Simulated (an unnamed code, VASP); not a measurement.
Fe: VASP beside the unnamed code

```
Fe
1.0
     0.00000    1.94174    1.98476
     1.49844    0.00000    1.98476
     1.49844    1.94174    0.00000
Fe
1
Direct
  0.00000 0.00000 0.00000
```

Change from the starting cell: zz strain of +1 %, crystal datasets.

Alike in both runs: task electric field gradients; functional PBE; k mesh 16 × 16 × 16; occupations fermi-dirac, width 0.05 eV; collinear spin.

```csv
,VASP,unnamed code
version,VASP 6.6.1,unnamed code
potentials or method,"VASP PAW PBE potentials, release 64 (Fe), cutoff 520 eV","all-electron PAW with datasets made for the crystal, scalar-relativistic"
```

|  | VASP | unnamed code | unnamed code less VASP |
| --- | --- | --- | --- |
| pressure (GPa) | -2.1 | -2.4 | -0.30 |
| traceless stress, the component that is largest in VASP (GPa) | -4.92 | -4.92 | -0.005 |
| net moment per atom (μB) | 2.25 | 2.22 | -0.033 |
| size of the moment on the site where the two differ most (μB) | 2.25 | 2.26 | +0.017 |
| size of Vzz on the site where it differs most (V/Å²) | 5.9 | 6.7 | +0.89 |

Site moments also hang on the region over which each program counts them. The unnamed code ran all-electron here, and VASP with PAW potentials. The unnamed code's warnings: printed levels off.

Run times:

|  | VASP | unnamed code |
| --- | --- | --- |
| wall time | not given | 44 s |
| run on | 1 core | 1 thread |
| processor | virtual AMD Turin | Intel Xeon Platinum 8581C (Emerald Rapids) |
| launch command | `mpirun -np 1 vasp_std > vasp.out` | `dft run input.yaml --threads 1 --pin off --max-ram 3072MiB --backend cpu --events-out ev --progress --plain --runs-dir out` |

Each time is that of a single run on a shared host, so it is rough. A run may also have computed things that aren't shown. The unnamed code was a development build. These times show the scale of the cost.
